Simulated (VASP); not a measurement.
# FeO (P-6m2) in VASP: single point with LDA+U

Aim: the single point of FeO with LDA+U.

All numbers are computed with VASP 6.6.1; they aren't measurements. Logs are shortened: lines on timing, memory, paths and dates and some standing lists are left out, and cuts for length are marked.

### Step 1. The cell of the first run

Symmetry: P-6m2, No. 187, hexagonal system. The conventional cell has a = 2.903 Å, b = 2.903 Å, c = 2.833 Å, α = 90.00°, β = 90.00°, γ = 120.00°. Fe (site symmetry -6m2) has 6 O at 2.19 Å and 8 Fe at 2.83 to 2.90 Å within 3.0 Å. Within 3.0 Å of O (site symmetry -6m2) lie 6 Fe at 2.19 Å and 8 O at 2.83 to 2.90 Å.

### Step 2. Single point, LDA+U

The input, INCAR:

```
SYSTEM = FeO
PREC = Accurate
ENCUT = 520
EDIFF = 1E-6
ISMEAR = 0
SIGMA = 0.05
LREAL = .FALSE.
LASPH = .TRUE.
NELM = 150
ALGO = Normal
ISIF = 2
LWAVE = .FALSE.
LCHARG = .FALSE.
LMAXMIX = 4
LDAU = .TRUE.
LDAUTYPE = 2
LDAUL = 2 -1
LDAUU = 1 0
LDAUJ = 0 0
LDAUPRINT = 1
NBANDS = 22
```

The input, KPOINTS:

```
regular mesh
0
G
  7 7 7
  0 0 0
```

The input, POSCAR:

```
FeO
1.0
    2.9029055100      0.0000000000      0.0000000000
   -2.9029055000      5.0279798400      0.0000000000
    0.0000000000      0.0000000000      2.8330919500
Fe O
2 2
Direct
    0.0000000000      0.0000000000      0.0000000000
    0.0000000000      0.5000000000      0.0000000000
    0.6666666667      0.1666666667      0.5000000000
    0.6666666667      0.6666666667      0.5000000000
```

Potentials or basis: VASP PAW LDA potentials, release 64 (Fe, O).

Launch:

```sh
cat potpaw_LDA.64/Fe/POTCAR potpaw_LDA.64/O/POTCAR > POTCAR
mpirun -np 1 vasp_std > vasp.out
```

OUTCAR:

```text
SYSTEM = FeO
   PREC = Accurate
   ENCUT = 520
   EDIFF = 1E-6
   ISMEAR = 0
   LREAL = .FALSE.
   LASPH = .TRUE.
   NELM = 150
   ISIF = 2

 ion  position               nearest neighbor table
   1  0.000  0.000  0.000-   3 2.19   3 2.19   3 2.19   3 2.19   4 2.19   4 2.19   2 2.90   2 2.90
                             2 2.90   2 2.90
   2  0.000  0.500  0.000-   4 2.19   4 2.19   4 2.19   4 2.19   3 2.19   3 2.19   1 2.90   1 2.90
                             1 2.90   1 2.90
   3  0.667  0.167  0.500-   1 2.19   1 2.19   1 2.19   1 2.19   2 2.19   2 2.19
   4  0.667  0.667  0.500-   2 2.19   2 2.19   2 2.19   2 2.19   1 2.19   1 2.19

  LATTYP: Found a simple orthorhombic cell.
 ALAT       =     2.8330919500
 B/A-ratio  =     1.0246421794
 C/A-ratio  =     1.7747323168

  Lattice vectors:

 A1 = (   0.0000000000,   0.0000000000,   2.8330919500)
 A2 = (   2.9029055100,   0.0000000000,   0.0000000000)
 A3 = (   0.0000000100,   5.0279798400,   0.0000000000)

Analysis of symmetry for initial positions (statically):
=====================================================================
 Subroutine PRICEL returns following result:

  LATTYP: Found a hexagonal cell.
 ALAT       =     2.9029055100
 C/A-ratio  =     0.9759504539

  Lattice vectors:

 A1 = (   2.9029055100,   0.0000000000,   0.0000000000)
 A2 = (  -1.4514527500,   2.5139899200,   0.0000000000)
 A3 = (   0.0000000000,   0.0000000000,   2.8330919500)

   2 primitive cells build up your supercell.

 Routine SETGRP: Setting up the symmetry group for a
 simple orthorhombic supercell.

 Subroutine GETGRP returns: Found  4 space group operations
 (whereof  4 operations were pure point group operations)
 out of a pool of  8 trial point group operations.

The static configuration has the point symmetry C_2v.

Analysis of symmetry for dynamics (positions and initial velocities):
=====================================================================
 Subroutine PRICEL returns following result:

  LATTYP: Found a hexagonal cell.
 ALAT       =     2.9029055100
 C/A-ratio  =     0.9759504539

  Lattice vectors:

 A1 = (   2.9029055100,   0.0000000000,   0.0000000000)
 A2 = (  -1.4514527500,   2.5139899200,   0.0000000000)
 A3 = (   0.0000000000,   0.0000000000,   2.8330919500)

   2 primitive cells build up your supercell.

 Routine SETGRP: Setting up the symmetry group for a
 simple orthorhombic supercell.

 Subroutine GETGRP returns: Found  4 space group operations
 (whereof  4 operations were pure point group operations)
 out of a pool of  8 trial point group operations.

The dynamic configuration has the point symmetry C_2v.

 Subroutine INISYM returns: Found  4 space group operations
 (whereof  4 operations are pure point group operations),
 and found     2 'primitive' translations

----------------------------------------------------------------------------------------

                                     Primitive cell

  volume of cell :      20.6756

  direct lattice vectors                    reciprocal lattice vectors
     2.902905510  0.000000000  0.000000000     0.344482449  0.198887034  0.000000000
    -1.451452750  2.513989920  0.000000000     0.000000000  0.397774069  0.000000000
     0.000000000  0.000000000  2.833091950     0.000000000  0.000000000  0.352971248

  length of vectors
[... 114 lines left out ...]
   IVDW    =     0    specifies the selected vdW correction
   LEPSILON=     F    determine dielectric tensor
   LRPA    =     F    only Hartree local field effects (RPA)
 non-spin polarized calculation
 Gauss-broadening in eV      SIGMA  =   0.05
  energy-cutoff  :      520.00
  volume of cell :       41.35
 maximum number of plane-waves:      1132
 NGX is ok and might be reduce to    24
   NGX = 11   NGY = 21   NGZ = 11

atom =   1  type =  1  l = 2

 onsite density matrix

spin component  1

  0.6693 -0.0000 -0.0000  0.0000 -0.0000
 -0.0000  0.5247 -0.0000  0.0000 -0.0000
 -0.0000 -0.0000  0.7516 -0.0000 -0.0007
  0.0000  0.0000 -0.0000  0.5239 -0.0000
 -0.0000 -0.0000 -0.0007 -0.0000  0.6704

spin component  2

  0.6693 -0.0000 -0.0000  0.0000 -0.0000
 -0.0000  0.5247 -0.0000  0.0000 -0.0000
 -0.0000 -0.0000  0.7516 -0.0000 -0.0007
  0.0000  0.0000 -0.0000  0.5239 -0.0000
 -0.0000 -0.0000 -0.0007 -0.0000  0.6704

 occupancies and eigenvectors

  o =  0.5239  v =  0.0000  0.0000 -0.0000 -1.0000  0.0000  0.0000  0.0000  0.0000  0.0000  0.0000      0.0000  0.0000  0.0000  0.0000  0.0000  0.0000  0.0000  0.0000  0.0000  0.0000
  o =  0.5239  v =  0.0000  0.0000  0.0000  0.0000  0.0000  0.0000  0.0000 -0.0000 -1.0000  0.0000      0.0000  0.0000  0.0000  0.0000  0.0000  0.0000  0.0000  0.0000  0.0000  0.0000
  o =  0.5247  v =  0.0000  1.0000 -0.0000  0.0000  0.0000  0.0000  0.0000  0.0000  0.0000  0.0000      0.0000  0.0000  0.0000  0.0000  0.0000  0.0000  0.0000  0.0000  0.0000  0.0000
  o =  0.5247  v =  0.0000  0.0000  0.0000  0.0000  0.0000  0.0000  1.0000 -0.0000  0.0000  0.0000      0.0000  0.0000  0.0000  0.0000  0.0000  0.0000  0.0000  0.0000  0.0000  0.0000
  o =  0.6693  v =  0.0000  0.0000  0.0000  0.0000  0.0000 -1.0000  0.0000 -0.0000 -0.0000 -0.0000      0.0000  0.0000  0.0000  0.0000  0.0000  0.0000  0.0000  0.0000  0.0000  0.0000
  o =  0.6693  v = -1.0000  0.0000 -0.0000 -0.0000 -0.0000  0.0000  0.0000  0.0000  0.0000  0.0000      0.0000  0.0000  0.0000  0.0000  0.0000  0.0000  0.0000  0.0000  0.0000  0.0000
  o =  0.6704  v =  0.0000  0.0000  0.0000  0.0000  0.0000 -0.0000 -0.0000  0.0092 -0.0000  1.0000      0.0000  0.0000  0.0000  0.0000  0.0000  0.0000  0.0000  0.0000  0.0000  0.0000
  o =  0.6704  v = -0.0000 -0.0000  0.0092 -0.0000  1.0000  0.0000  0.0000  0.0000  0.0000  0.0000      0.0000  0.0000  0.0000  0.0000  0.0000  0.0000  0.0000  0.0000  0.0000  0.0000
  o =  0.7516  v =  0.0000 -0.0000 -1.0000  0.0000  0.0092  0.0000  0.0000  0.0000  0.0000  0.0000      0.0000  0.0000  0.0000  0.0000  0.0000  0.0000  0.0000  0.0000  0.0000  0.0000
  o =  0.7516  v =  0.0000  0.0000  0.0000  0.0000  0.0000  0.0000 -0.0000 -1.0000  0.0000  0.0092      0.0000  0.0000  0.0000  0.0000  0.0000  0.0000  0.0000  0.0000  0.0000  0.0000

atom =   2  type =  1  l = 2

 onsite density matrix

spin component  1

  0.6693 -0.0000 -0.0000  0.0000 -0.0000
 -0.0000  0.5247 -0.0000  0.0000 -0.0000
 -0.0000 -0.0000  0.7516 -0.0000 -0.0007
  0.0000  0.0000 -0.0000  0.5239  0.0000
 -0.0000 -0.0000 -0.0007  0.0000  0.6704

spin component  2

  0.6693 -0.0000 -0.0000  0.0000 -0.0000
 -0.0000  0.5247 -0.0000  0.0000 -0.0000
 -0.0000 -0.0000  0.7516 -0.0000 -0.0007
  0.0000  0.0000 -0.0000  0.5239  0.0000
 -0.0000 -0.0000 -0.0007  0.0000  0.6704

 occupancies and eigenvectors

  o =  0.5239  v =  0.0000  0.0000 -0.0000 -1.0000  0.0000  0.0000  0.0000  0.0000  0.0000  0.0000      0.0000  0.0000  0.0000  0.0000  0.0000  0.0000  0.0000  0.0000  0.0000  0.0000
  o =  0.5239  v =  0.0000  0.0000  0.0000  0.0000  0.0000  0.0000  0.0000 -0.0000 -1.0000  0.0000      0.0000  0.0000  0.0000  0.0000  0.0000  0.0000  0.0000  0.0000  0.0000  0.0000
  o =  0.5247  v =  0.0000  1.0000  0.0000  0.0000  0.0000  0.0000  0.0000  0.0000  0.0000  0.0000      0.0000  0.0000  0.0000  0.0000  0.0000  0.0000  0.0000  0.0000  0.0000  0.0000
  o =  0.5247  v =  0.0000  0.0000  0.0000  0.0000  0.0000  0.0000  1.0000  0.0000  0.0000  0.0000      0.0000  0.0000  0.0000  0.0000  0.0000  0.0000  0.0000  0.0000  0.0000  0.0000
  o =  0.6693  v =  0.0000  0.0000  0.0000  0.0000  0.0000 -1.0000  0.0000 -0.0000 -0.0000 -0.0000      0.0000  0.0000  0.0000  0.0000  0.0000  0.0000  0.0000  0.0000  0.0000  0.0000
  o =  0.6693  v = -1.0000  0.0000 -0.0000 -0.0000 -0.0000  0.0000  0.0000  0.0000  0.0000  0.0000      0.0000  0.0000  0.0000  0.0000  0.0000  0.0000  0.0000  0.0000  0.0000  0.0000
  o =  0.6704  v =  0.0000  0.0000  0.0000  0.0000  0.0000 -0.0000 -0.0000  0.0092  0.0000  1.0000      0.0000  0.0000  0.0000  0.0000  0.0000  0.0000  0.0000  0.0000  0.0000  0.0000
  o =  0.6704  v = -0.0000 -0.0000  0.0092  0.0000  1.0000  0.0000  0.0000  0.0000  0.0000  0.0000      0.0000  0.0000  0.0000  0.0000  0.0000  0.0000  0.0000  0.0000  0.0000  0.0000
  o =  0.7516  v =  0.0000 -0.0000 -1.0000  0.0000  0.0092  0.0000  0.0000  0.0000  0.0000  0.0000      0.0000  0.0000  0.0000  0.0000  0.0000  0.0000  0.0000  0.0000  0.0000  0.0000
  o =  0.7516  v =  0.0000  0.0000  0.0000  0.0000  0.0000  0.0000 -0.0000 -1.0000  0.0000  0.0092      0.0000  0.0000  0.0000  0.0000  0.0000  0.0000  0.0000  0.0000  0.0000  0.0000

 number of electron      28.0000010 magnetization

 Free energy of the ion-electron system (eV)
  ---------------------------------------------------
  ext. energy  EPLUGINS =         0.00000000
  ---------------------------------------------------
  free energy    TOTEN  =       -27.95902119 eV

  energy without entropy =      -27.94436362  energy(sigma->0) =      -27.95169241

 E-fermi :   4.6014     XC(G=0): -12.5266

 val. band max:        4.6003087930   @ k =   0.2857   0.0000   0.1429
 cond. band min:       4.6042711931   @ k =  -0.2857   0.1429   0.4286
 fundamental gap:      0.0039624000
 Fermi energy:         4.6014395722

 k-point     1 :       0.0000    0.0000    0.0000
  band No.  band energies     occupation
      1     -15.1026      2.00000
      2     -14.0709      2.00000
      3      -2.7627      2.00000
      4       0.1821      2.00000
      5       0.5641      2.00000
      6       0.5641      2.00000
[... 589 lines left out ...]
     21      13.1405      0.00000
     22      13.9461      0.00000

 [... further k-points ...]

------------------------ aborting loop because EDIFF is reached ----------------------------------------

  FORCE on cell =-STRESS in cart. coord.  units (eV):
  Direction    XX          YY          ZZ          XY          YZ          ZX
  --------------------------------------------------------------------------------------
  -------------------------------------------------------------------------------------
  Total      -10.2295333    -10.3200629    -12.7780569     -0.0000000      0.0000000     -0.0000000
  in kB     -396.3504041   -399.8580368   -495.0947284     -0.0000008      0.0000000     -0.0000000
  external PRESSURE =    -430.4343898 kB  Pullay stress =       0.0000000 kB

 VOLUME and BASIS-vectors are now :
 -----------------------------------------------------------------------------
  energy-cutoff  :      520.00
  volume of cell :       41.35
      direct lattice vectors                 reciprocal lattice vectors
     2.902905510  0.000000000  0.000000000     0.344482449  0.198887034  0.000000000
    -2.902905500  5.027979840  0.000000000     0.000000000  0.198887035  0.000000000
     0.000000000  0.000000000  2.833091950     0.000000000  0.000000000  0.352971248

 POSITION                                       TOTAL-FORCE (eV/Angst)
 -----------------------------------------------------------------------------------
      0.00000      0.00000      0.00000         0.000000      0.007455      0.000000
     -1.45145      2.51399      0.00000         0.000000      0.007455      0.000000
      1.45145      0.83800      1.41655        -0.000000     -0.007455      0.000000
      0.00000      3.35199      1.41655        -0.000000     -0.007455      0.000000
 -----------------------------------------------------------------------------------
    total drift:                               -0.000000     -0.000004      0.000000

  FREE ENERGIE OF THE ION-ELECTRON SYSTEM (eV)
  ---------------------------------------------------
  free  energy   TOTEN  =       -27.9590211896 eV

  energy  without entropy=      -27.9443636232  energy(sigma->0) =      -27.95169241
```

Run time: 48 s. Hardware: 1 thread of Intel Xeon Platinum 8259CL at 2.50GHz (Skylake/Cascade Lake), shared host; peak memory 0.18 GiB.

Results:

* Free energy: -27.9590 eV
* Pressure: -43.0 GPa
* Largest force: 0.007 eV/Å
* Band gap on the k mesh: zero (bands 14 and 15 overlap by 0.44 eV)

Forces on the atoms (eV/Å):
```
Fe   0.000  0.007  0.000
Fe   0.000  0.007  0.000
O    0.000 -0.007  0.000
O    0.000 -0.007  0.000
```

Stress tensor (GPa, compression positive):
```
-39.64   0.00   0.00
  0.00 -39.99   0.00
  0.00   0.00 -49.51
```

Levels at points of the mesh, in eV from the Fermi level:
```csv
k point,band 11,band 12,band 13,band 14,band 15,band 16,band 17,band 18
"(0.00, 0.00, 0.00)",-0.42,-0.24,-0.24,-0.07,0.14,0.26,0.26,0.86
```

Eigenvalues of the final occupation matrices:
| site | spin | trace | eigenvalues |
| --- | --- | --- | --- |
| site 1 d | 1 | 3.14 | 0.52 0.52 0.67 0.67 0.75 |
| site 1 d | 2 | 3.14 | 0.52 0.52 0.67 0.67 0.75 |
| site 2 d | 1 | 3.14 | 0.52 0.52 0.67 0.67 0.75 |
| site 2 d | 2 | 3.14 | 0.52 0.52 0.67 0.67 0.75 |

Caveat: the cell stands under tension; the run has no spin polarisation; U without spin polarisation on a metal has little footing. Spin polarisation is off, so any magnetic state and its effect on volume and gap are missing.
